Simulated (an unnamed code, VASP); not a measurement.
## WS2 in VASP and in the unnamed code

```xyz
6
Lattice="3.1699 0.0000 0.0000 -1.5850 2.7452 0.0000 0.0000 0.0000 12.4913" Properties=species:S:1:pos:R:3 pbc="T T T"
W     0.0000    1.8302    9.3699
W     1.5850    0.9151    3.1214
S     0.0000    1.8302    1.5587
S     1.5850    0.9151    7.8072
S     0.0000    1.8302    4.6841
S     1.5850    0.9151   10.9326
```

Alike in both runs: task single point; functional HSE06; k mesh 6 × 6 × 2; no spin polarisation.

```csv
,VASP,unnamed code
version,VASP 6.6.1,unnamed code
potentials or method,"VASP PAW PBE potentials, release 64 (W_sv, S)","plane waves, PAW"
plane-wave cutoff (eV),520,420
occupations,"gaussian, width 0.01 eV",fixed
valence electrons in the cell,52,52
```

|  | VASP | unnamed code | unnamed code less VASP |
| --- | --- | --- | --- |
| gap on the k mesh at the Fermi level (eV) | 1.60 | 1.58 | -0.015 |
| pressure (GPa) | -1.7 | -1.2 | +0.51 |
| traceless stress, the component that is largest in VASP (GPa) | 0.71 | 0.82 | +0.109 |
| rms of the force components (eV/Å) | 0.162 | 0.135 | -0.0266 |

Atom by atom the forces differ by 0.027 eV/Å (rms over components). The unnamed code's warnings: stress exchange threshold loose, stress scf threshold loose.

Neither program's run includes spin-orbit coupling.

How long it took:

- unnamed code: 40 s of wall time on 4 threads of an Arm Neoverse N1, started by `dft run input.yaml --threads 4 --pin off --max-ram 4608MiB --backend cpu --events-out ev --progress --plain --runs-dir out`.

Each run was timed once on a host shared with other jobs, which can slow it. A time includes anything else that the run computed. The unnamed code was a development build.
